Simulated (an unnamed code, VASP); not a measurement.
## O: VASP beside the unnamed code

File INCAR:

```
PREC = Accurate
ENCUT = 520
EDIFF = 1E-7
ISMEAR = -1
SIGMA = 0.05
LREAL = False
LASPH = True
NELM = 150
ALGO = Normal
ISIF = 2
LWAVE = False
LCHARG = False
ISPIN = 2
MAGMOM = 1 1
LORBIT = 11
GGA = PE
NBANDS = 17
```

File KPOINTS:

```
Automatic mesh
0
Gamma
  10 10 8
```

Contents of POSCAR:

```
O
1.0
    2.6470079288     -1.5432502528      0.0000000000
    2.6470079288      1.5432502528      0.0000000000
   -2.2228489120      0.0000000000      3.3856214805
O
2
Direct
    0.0254538300      0.0254538300      0.1555740200
    0.9745461700      0.9745461700      0.8444259800
```

Input for the unnamed code:

```yaml
crystal:
  lattice:
    - [2.6470079288, -1.5432502528, 0.0]
    - [2.6470079288, 1.5432502528, 0.0]
    - [-2.222848912, 0.0, 3.3856214805]
  atoms:
    - { symbol: O, position: [0.02545383, 0.02545383, 0.15557402], spin: 1.0 }
    - { symbol: O, position: [0.97454617, 0.97454617, 0.84442598], spin: 1.0 }
magnetization:
  spin_polarized: true
kpoints:
  mp_grid: { grid: [10, 10, 8] }
scf:
  occupations: { method: fermi_dirac, width: 0.05 }
  lower_state_search: "off"
hamiltonian:
  xc: pbe
  pseudopotentials: { kind: paw }
output:
  forces: true
  stress: true
  eigenvalues: true
  populations: true
```

Change from the starting cell: volume scaled by 0.8, PAW files.

Alike in both runs: task single point; functional PBE; k mesh 10 × 10 × 8; occupations fermi-dirac, width 0.05 eV; collinear spin.

|  | VASP | unnamed code |
| --- | --- | --- |
| version | VASP 6.6.1 | unnamed code |
| potentials or method | VASP PAW PBE potentials, release 64 (O) | PAW with the unnamed code's default frozen-core files, scalar-relativistic |
| plane-wave cutoff (eV) | 520 | 420 |
| valence electrons in the cell | 12 | 12 |

The unnamed code gave:

```
pressure (GPa)                                                : 20.8
traceless stress, the component that is largest in VASP (GPa) : 26.04
rms of the force components (eV/Å)                            : 4.380
net moment per atom (μB)                                      : 1.00
size of the moment on the site where the two differ most (μB) : 0.50
```

Problem. Estimate VASP's values.

Solution. Pressure (GPa): 26.1; traceless stress, the component that is largest in VASP (GPa): 34.96; rms of the force components (eV/Å): 5.882; net moment per atom (μB): 1.00; size of the moment on the site where the two differ most (μB): 0.79.

Site moments also hang on the region over which each program counts them. Atom by atom the forces differ by 1.502 eV/Å (rms over components). The functional is the same, so the differences come from potentials, cutoffs and numerics.

Noted on VASP's run: the standard files for N, O and F lose accuracy on very short bonds.

Cost of the runs:

- unnamed code: 13 s of wall time on 1 thread of an Arm Neoverse V1, started by `dft run input.yaml --threads 1 --pin off --max-ram 3072MiB --backend cpu --events-out ev --progress --plain --runs-dir out`.

Each run was timed once on a host shared with other jobs, which can slow it. A time includes anything else that the run computed. The unnamed code was a development build.
